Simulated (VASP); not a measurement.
Set up this calculation in VASP 6.6.1, as the native input.

```
Task                   : relaxation of cell and atoms
Functional             : PBE
Potentials or basis    : VASP PAW PBE potentials, release 64 (Ga_d, As)
Cutoff                 : 500 eV
k mesh                 : 6 × 6 × 6
Occupations            : gaussian, width 0.01 eV
Spin                   : no spin polarisation
Dipole correction      : no
Further INCAR settings : ALGO = Normal; EDIFF = 1e-07; IBRION = 2; EDIFFG = -0.03; NSW = 80; ISIF = 3
```

The structure of GaAs lies in POSCAR:

```
GaAs
1.0
    0.0000000000      2.8268500000      2.8268500000
    2.8268500000      0.0000000000      2.8268500000
    2.8268500000      2.8268500000      0.0000000000
Ga As
1 1
Direct
    0.0000000000      0.0000000000      0.0000000000
    0.2500000000      0.2500000000      0.2500000000
```

These files were run (other wordings do the same):

INCAR

```
  PREC = Accurate
  ENCUT = 500
  EDIFF = 1E-7
  ISMEAR = 0
  SIGMA = 0.01
  LREAL = False
  LASPH = True
  NELM = 120
  ALGO = Normal
  ISIF = 3
  LWAVE = False
  LCHARG = False
  GGA = PE
  IBRION = 2
  NSW = 80
  EDIFFG = -0.03
  GGA_COMPAT = False
  NELMIN = 4
```

KPOINTS

```
regular mesh
0
Gamma
  6 6 6
```

Potentials or basis: VASP PAW PBE potentials, release 64 (Ga_d, As).

Launch:

```bash
$ cat potpaw_PBE.64/Ga_d/POTCAR potpaw_PBE.64/As/POTCAR > POTCAR
$ mpirun -np 1 vasp_std > vasp.out
```

It gave:

```
Relaxed volume                        : 23.75 Å³/atom
Relaxed cell                          : a = 4.065 Å, b = 4.065 Å, c = 4.065 Å, α = 60.00°, β = 60.00°, γ = 60.00°
Space group after relaxing (to 0.1 Å) : F-43m (No. 216)
Energy gained by relaxing             : 11.8 meV/atom
Ionic steps                           : 3
Pressure after relaxing               : 0.0 GPa
Band gap on the k mesh                : 0.15 eV
```

Caveat: semilocal functionals underestimate gaps, and a narrow one can read as zero.

It took 33 s on 1 thread of Intel(R) Xeon(R) Processor (Emerald Rapids), on a shared host, peak memory 0.17 GiB.
